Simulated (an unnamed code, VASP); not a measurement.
# In3GaSbN: VASP beside the unnamed code

The input INCAR:

```
SYSTEM = In3GaSbN
  PREC = Accurate
  ENCUT = 600
  EDIFF = 1E-6
  ISMEAR = 0
  SIGMA = 0.1
  LREAL = .False.
  LASPH = .True.
  NELM = 60
  ALGO = Normal
  ISIF = 3
  LWAVE = .False.
  LCHARG = .False.
  GGA = PE
  IBRION = 2
  NSW = 90
  EDIFFG = -0.04
```

File KPOINTS:

```
regular mesh
0
Gamma
  4 4 4
  0 0 0
```

The input POSCAR:

```
In3GaSbN
1.0
    3.0839212800     -3.8843530100      0.0000000000
    3.0839212800      3.8843530100      0.0000000000
    0.0000000000      0.0000000000      6.1875521100
In Ga Sb N
3 1 1 1
Direct
    0.2407268600      0.7592731400      0.5000000000
    0.7592731400      0.2407268600      0.5000000000
    0.0000000000      0.0000000000      0.0000000000
    0.5000000000      0.5000000000      0.0000000000
    0.5000000000      0.5000000000      0.5000000000
    0.0000000000      0.0000000000      0.5000000000
```

Input for the unnamed code:

```yaml
crystal:
  lattice:
    - [3.08392128, -3.88435301, 0.0]
    - [3.08392128, 3.88435301, 0.0]
    - [0.0, 0.0, 6.18755211]
  atoms:
    - { symbol: In, position: [0.24072686, 0.75927314, 0.5] }
    - { symbol: In, position: [0.75927314, 0.24072686, 0.5] }
    - { symbol: In, position: [0.0, 0.0, 0.0] }
    - { symbol: Ga, position: [0.5, 0.5, 0.0] }
    - { symbol: Sb, position: [0.5, 0.5, 0.5] }
    - { symbol: "N", position: [0.0, 0.0, 0.5] }
basis:
  ecutwfc: 420
kpoints:
  mp_grid: { grid: [4, 4, 4] }
hamiltonian:
  xc: pbe
scf:
  occupations: { method: gaussian, width: 0.1 }
  lower_state_search: "off"
output:
  forces: true
  stress: true
  eigenvalues: true
relax:
  adjacent_minimum: "off"
  f_tol: 0.04
  max_steps: 70
  cell: { stress_tol: 0.4 }
```

Alike in both runs: task relaxation of cell and atoms; functional PBE; k mesh 4 × 4 × 4; occupations gaussian, width 0.1 eV; no spin polarisation.

|  | VASP | unnamed code |
| --- | --- | --- |
| version | VASP 6.6.1 | unnamed code |
| potentials or method | VASP PAW PBE potentials, release 64 (In_d, Ga_d, Sb, N) | scalar-relativistic, plane waves, PAW |
| plane-wave cutoff (eV) | 600 | 420 |
| valence electrons in the cell | 62 | 72 |

```tsv
	VASP	unnamed code	unnamed code less VASP
gap on the k mesh at the Fermi level, each at its own relaxed structure (eV)	none	none	-
relaxed volume (Å³/atom)	26.80	27.02	+0.223
relaxed length of the cell vector where the two differ most in proportion (Å)	5.921	5.984	+0.0633
```

A gap of «none» marks a metal or a gap that the smearing closes. VASP's potentials hold 62 valence electrons a cell and the unnamed code's 72, so a difference there can come from the potentials and not from the codes.

Spin-orbit coupling is off throughout.

Cost of the runs:

|  | VASP | unnamed code |
| --- | --- | --- |
| wall time | not given | 168 s |
| run on | 1 core | 1 thread |
| processor | Intel Xeon Platinum 8488C (Sapphire Rapids) | Intel Xeon at 2.7 GHz |
| launch command | `mpirun -np 1 vasp_std > vasp.out` | `dft run input.yaml --threads 1 --pin off --max-ram 2560MiB --backend cpu --events-out ev --progress --plain --runs-dir out` |

Each time is that of a single run on a shared host, so it is rough. The unnamed code's time covers its whole relaxation, of 15 steps. The unnamed code was a development build. These times show the scale of the cost.
